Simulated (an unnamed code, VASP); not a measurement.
## One calculation of WSe2, two programs

```
W Se
1.0
     3.31794    0.00000    0.00000
    -1.65897    2.87342    0.00000
     0.00000    0.00000   16.65814
W Se
1 2
Direct
  0.99103 0.98206 0.00000
  0.34377 0.68755 0.09979
  0.34377 0.68755 0.90021
```

Change from the starting cell: mode 6 (241.7 1/cm) frozen in, largest displacement +0.060 Å.

Alike in both runs: task single point; functional PBEsol; k mesh 12 × 12 × 2; occupations gaussian, width 0.05 eV; no spin polarisation.

|  | VASP | unnamed code |
| --- | --- | --- |
| version | VASP 6.6.1 | unnamed code |
| potentials or method | VASP PAW PBE potentials, release 64 (W_sv, Se) | scalar-relativistic, plane waves, PAW |
| plane-wave cutoff (eV) | 520 | 420 |
| valence electrons in the cell | 26 | 46 |

The unnamed code gave:

- gap on the k mesh at the Fermi level (eV): 1.51
- least direct gap on the mesh (eV): 1.51
- rms of the force components (eV/Å): 0.798

**Question.** Estimate VASP's values.

**Answer.** gap on the k mesh at the Fermi level (eV): 1.50; least direct gap on the mesh (eV): 1.50; rms of the force components (eV/Å): 0.802.

VASP's potentials were made for PBE, not for PBEsol. Atom by atom the forces differ by 0.028 eV/Å (rms over components). The functional is the same, so the differences come from potentials, cutoffs and numerics. VASP's potentials hold 26 valence electrons a cell and the unnamed code's 46, so a difference there can come from the potentials and not from the codes.

Neither program's run includes spin-orbit coupling.

How long it took:

- unnamed code: 17 s of wall time on 2 threads of an Intel Xeon Platinum 8175M (Skylake/Cascade Lake), started by `dft run input.yaml --threads 2 --pin off --max-ram 5120MiB --backend cpu --events-out ev --progress --plain --runs-dir out`.

Each time is that of a single run on a host shared with other jobs, which can slow it. A time includes anything else that the run computed. The unnamed code was a development build.
